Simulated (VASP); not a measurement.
Write the native input for VASP 6.6.1 that does the following.

```yaml
Task: single point
Functional: PBEsol
Potentials_or_basis: VASP PAW PBE potentials, release 64 (As, Te, Y_sv)
Cutoff: 520 eV
k_mesh: 8 × 8 × 8
Occupations: fermi-dirac, width 0.1 eV
Spin: no spin polarisation
Dipole_correction: no
k_mesh_for_the_DOS: 12 × 12 × 12
Occupations_for_the_DOS: tetrahedron
Further_INCAR_settings: ALGO = Normal; EDIFF = 1e-06
```

Crystal: YTeAs.

```
As Te Y
1.0
     0.00000    4.16976    0.00000
     4.16976    0.00000    0.00000
     2.08488    2.08488   -8.65785
As Te Y
2 2 2
Direct
  0.50000 0.00000 0.00000
  0.00000 0.50000 0.00000
  0.30950 0.30950 0.38100
  0.69050 0.69050 0.61900
  0.11450 0.11450 0.77100
  0.88550 0.88550 0.22900
```

The input as run:

POSCAR

```
YTeAs
1.0
    0.0000000000      4.1697630000      0.0000000000
    4.1697630000      0.0000000000      0.0000000000
    2.0848820000      2.0848820000     -8.6578520000
As Te Y
2 2 2
Direct
    0.5000000000      0.0000000000      0.0000000000
    0.0000000000      0.5000000000      0.0000000000
    0.3095000000      0.3095000000      0.3810000000
    0.6905000000      0.6905000000      0.6190000000
    0.1145000000      0.1145000000      0.7710000000
    0.8855000000      0.8855000000      0.2290000000
```

INCAR.step1

```
ALGO = Normal ; EDIFF = 1E-6
ENCUT = 520 ; GGA = PS
ISIF = 2 ; ISMEAR = -1
LASPH = T ; LCHARG = T
LMAXMIX = 4 ; LREAL = F
LWAVE = F ; NBANDS = 31
NELM = 80 ; PREC = Accurate
SIGMA = 0.1
```

KPOINTS.step1

```
k-points
0
Gamma
  8 8 8
```

INCAR.step2

```
ALGO = Normal ; EDIFF = 1E-6
ENCUT = 520 ; GGA = PS
ICHARG = 11 ; ISIF = 2
ISMEAR = -5 ; LASPH = T
LCHARG = F ; LMAXMIX = 4
LORBIT = 11 ; LREAL = F
LWAVE = F ; NEDOS = 2001
NELM = 80 ; PREC = Accurate
SIGMA = 0.1
```

KPOINTS.step2

```
k-points
0
Gamma
  12 12 12
```

Potentials or basis: VASP PAW PBE potentials, release 64 (As, Te, Y_sv).

The run is started by

```sh
$ cat potpaw_PBE.64/As/POTCAR potpaw_PBE.64/Te/POTCAR potpaw_PBE.64/Y_sv/POTCAR > POTCAR
$ cp INCAR.step1 INCAR
$ cp KPOINTS.step1 KPOINTS
$ mpirun -np 1 vasp_std > vasp.out
$ cp INCAR.step2 INCAR
$ cp KPOINTS.step2 KPOINTS
$ mpirun -np 1 vasp_std > vasp.out
```

Results of the run:

```
Valence electrons inside the program's atomic spheres : As 2.75; Te 3.40; Y 9.56
```

Wall time 9.4 min on 1 thread of Intel(R) Xeon(R) Platinum 8488C (Sapphire Rapids) (shared host), peak memory 0.76 GiB.
